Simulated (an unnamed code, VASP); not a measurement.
**Two plane-wave programs on NbSi**

INCAR

```
PREC = Accurate
ENCUT = 600
EDIFF = 1E-7
ISMEAR = -1
SIGMA = 0.03
LREAL = F
LASPH = T
NELM = 100
ALGO = Normal
ISIF = 3
LWAVE = F
LCHARG = F
GGA = PE
IBRION = 2
NSW = 100
EDIFFG = -0.005
```

KPOINTS

```
Automatic mesh
0
Gamma
  10 10 6
```

Contents of POSCAR:

```
NbSi
1.0
    4.2082776712      0.0000000000      0.0000000000
   -2.1041388356      3.6444753694      0.0000000000
    0.0000000000      0.0000000000      6.8594926041
Nb Si
2 2
Direct
    0.3333333333      0.6666666667      0.0000000000
    0.6666666667      0.3333333333      0.5000000000
    0.3333333333      0.6666666667      0.3760000000
    0.6666666667      0.3333333333      0.8760000000
```

Input for the unnamed code:

```yaml
crystal:
  lattice:
    - [4.2082776712, 0.0, 0.0]
    - [-2.1041388356, 3.6444753694, 0.0]
    - [0.0, 0.0, 6.8594926041]
  atoms:
    - { symbol: Nb, position: [0.3333333333, 0.6666666667, 0.0] }
    - { symbol: Nb, position: [0.6666666667, 0.3333333333, 0.5] }
    - { symbol: Si, position: [0.3333333333, 0.6666666667, 0.376] }
    - { symbol: Si, position: [0.6666666667, 0.3333333333, 0.876] }
kpoints:
  mp_grid: { grid: [10, 10, 6] }
scf:
  occupations: { method: fermi_dirac, width: 0.03 }
hamiltonian:
  xc: pbe
  pseudopotentials: { kind: paw }
output:
  forces: true
  stress: true
  write_density: true
  write_potential: true
  elf: true
  volumetric_format: npy
relax:
  f_tol: 0.005
  max_steps: 80
  cell: {}
```

Alike in both runs: task relaxation of cell and atoms; functional PBE; k mesh 10 × 10 × 6; occupations fermi-dirac, width 0.03 eV; no spin polarisation.

|  | VASP | unnamed code |
| --- | --- | --- |
| version | VASP 6.6.1 | unnamed code |
| potentials or method | VASP PAW PBE potentials, release 64 (Nb_sv, Si) | PAW with the unnamed code's default frozen-core files, scalar-relativistic |
| plane-wave cutoff (eV) | 600 | 420 |
| valence electrons in the cell | 34 | 34 |

|  | VASP | unnamed code | unnamed code less VASP |
| --- | --- | --- | --- |
| relaxed volume (Å³/atom) | 21.00 | 21.03 | +0.021 |
| relaxed cell length with the largest relative difference (Å) | 4.406 | 4.408 | +0.0017 |

Noted on VASP's run: the volume moved by over 15 %.

Cost of the runs:

|  | unnamed code | VASP |
| --- | --- | --- |
| wall time | 114 s | not given |
| run on | 1 thread | 1 core |
| processor | Arm Neoverse V1 | Intel Xeon Platinum 8488C (Sapphire Rapids) |
| launch command | `dft run input.yaml --threads 1 --pin off --max-ram 3072MiB --backend cpu --events-out ev --progress --plain --runs-dir out` | `mpirun -np 1 vasp_std > vasp.out` |

Each time is that of a single run on a shared host, so it is rough. The unnamed code's time covers its whole relaxation, of 10 steps. The unnamed code was a development build.
